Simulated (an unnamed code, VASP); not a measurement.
Ag in VASP and in the unnamed code

```
Ag
1.0
     3.39646    0.00000    0.00000
     0.00000    3.39646    0.00000
    -1.69823   -1.69823    4.67791
Ag
3
Direct
  0.00000 0.00000 0.00000
  0.33333 0.33333 0.66667
  0.66667 0.66667 0.33333
```

Alike in both runs: functional PBE; k mesh 14 × 14 × 14; occupations gaussian, width 0.1 eV; no spin polarisation.

The unnamed code relaxed the structure, and its values are those at the end. VASP's run is a single point on that final structure, the one shown.

```csv
,VASP,unnamed code
version,VASP 6.6.1,unnamed code
potentials or method,"VASP PAW PBE potentials, release 64 (Ag)","scalar-relativistic, plane waves, PAW"
plane-wave cutoff (eV),520,420
valence electrons in the cell,33,57
```

|  | VASP | unnamed code | unnamed code less VASP |
| --- | --- | --- | --- |
| gap on the k mesh at the Fermi level (eV) | none | none | - |
| pressure (GPa) | 0.0 | 0.0 | +0.01 |

A gap of «none» marks a metal or a gap that the smearing closes. The functional is the same, so the differences come from potentials, cutoffs and numerics. VASP's potentials hold 33 valence electrons a cell and the unnamed code's 57, so a difference there can come from the potentials and not from the codes.

How long it took:

- unnamed code: 152 s of wall time on 1 thread of an Arm Neoverse V2, started by `dft run input.yaml --threads 1 --pin off --max-ram 2560MiB --backend cpu --events-out ev --progress --plain --runs-dir out`.

Each time is that of a single run on a host shared with other jobs, which can slow it. The unnamed code's time covers its whole relaxation, of 8 steps. The unnamed code was a development build.
